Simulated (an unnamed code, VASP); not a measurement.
# VMoS4 in VASP and in the unnamed code

```xyz
6
Lattice="3.2647 0.0000 0.0000 -1.6324 2.8273 0.0000 0.0000 0.0000 13.6820" Properties=species:S:1:pos:R:3 pbc="T T T"
V     1.6324    0.9424    0.0000
Mo    0.0000    1.8849    6.8410
S     1.6324    0.9424    5.2413
S     0.0000    1.8849    1.5997
S     1.6324    0.9424    8.4407
S     0.0000    1.8849   12.0824
```

Alike in both runs: task single point; functional PBE; k mesh 6 × 6 × 2; occupations gaussian, width 0.1 eV; collinear spin.

```csv
,VASP,unnamed code
version,VASP 6.6.1,unnamed code
potentials or method,"VASP PAW PBE potentials, release 64 (V_sv, Mo_sv, S)","scalar-relativistic, plane waves, PAW"
plane-wave cutoff (eV),520,420
valence electrons in the cell,51,51
```

|  | VASP | unnamed code | unnamed code less VASP |
| --- | --- | --- | --- |
| pressure (GPa) | -8.9 | -8.8 | +0.03 |
| traceless stress, the component that is largest in VASP (GPa) | -2.40 | -2.41 | -0.004 |
| rms of the force components (eV/Å) | 0.686 | 0.686 | 0.0000 |
| net moment per atom (μB) | 0.16 | 0.16 | 0.000 |
| size of the moment on the site where the two differ most (μB) | 1.03 | 0.95 | -0.081 |

Site moments also hang on the region over which each program counts them. Atom by atom the forces differ by 0.003 eV/Å (rms over components).

Time and hardware:

|  | VASP | unnamed code |
| --- | --- | --- |
| wall time | not given | 37 s |
| run on | 1 core | 1 thread |
| processor | AMD EPYC 7R43 (Zen 3) | Intel Xeon at 2.5 GHz (Skylake/Cascade Lake) |
| launch command | `mpirun -np 1 vasp_std > vasp.out` | `dft run input.yaml --threads 1 --pin off --max-ram 2560MiB --backend cpu --events-out ev --progress --plain --runs-dir out` |

Each time is that of a single run on a host shared with other jobs, which can slow it. A time includes anything else that the run computed. The unnamed code was a development build. These times show the scale of the cost.
